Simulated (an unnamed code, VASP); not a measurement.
**Rb2Li: VASP beside the unnamed code**

```
CELL_PARAMETERS angstrom
0.00000 5.97722 5.97722
5.97722 0.00000 5.97722
5.97722 5.97722 0.00000
ATOMIC_POSITIONS crystal
Rb 0.12500 0.12500 0.12500
Rb 0.62500 0.12500 0.12500
Rb 0.12500 0.12500 0.62500
Rb 0.12500 0.62500 0.12500
Li 0.50000 0.50000 0.50000
Li 0.75000 0.75000 0.75000
```

Alike in both runs: task relaxation of cell and atoms; functional PBE; k mesh 6 × 6 × 6; occupations gaussian, width 0.1 eV; no spin polarisation.

```csv
,VASP,unnamed code
version,VASP 6.6.1,unnamed code
potentials or method,"VASP PAW PBE potentials, release 64 (Rb_sv, Li_sv)","scalar-relativistic, plane waves, PAW"
plane-wave cutoff (eV),600,420
valence electrons in the cell,42,42
```

|  | VASP | unnamed code | unnamed code less VASP |
| --- | --- | --- | --- |
| gap on the k mesh at the Fermi level, each at its own relaxed structure (eV) | none | none | - |
| relaxed volume (Å³/atom) | 71.18 | 71.18 | 0.000 |
| relaxed length of the cell vector where the two differ most in proportion (Å) | 8.453 | 8.453 | 0.0000 |

A gap of «none» marks a metal or a gap that the smearing closes.

Noted on VASP's run: the cutoff is under 1.25 times that of the potentials, so the pressure is a little rough; the relaxation stopped at its first step, so nothing moved.

Cost of the runs:

- unnamed code: 18 s of wall time on 1 thread of an Intel Xeon 6975P-C (Granite Rapids), started by `dft run input.yaml --threads 1 --pin off --max-ram 2560MiB --backend cpu --events-out ev --progress --plain --runs-dir out`.

Each run was timed once on a host shared with other jobs, which can slow it. The unnamed code's time covers its whole relaxation, of 2 steps. The unnamed code was a development build.
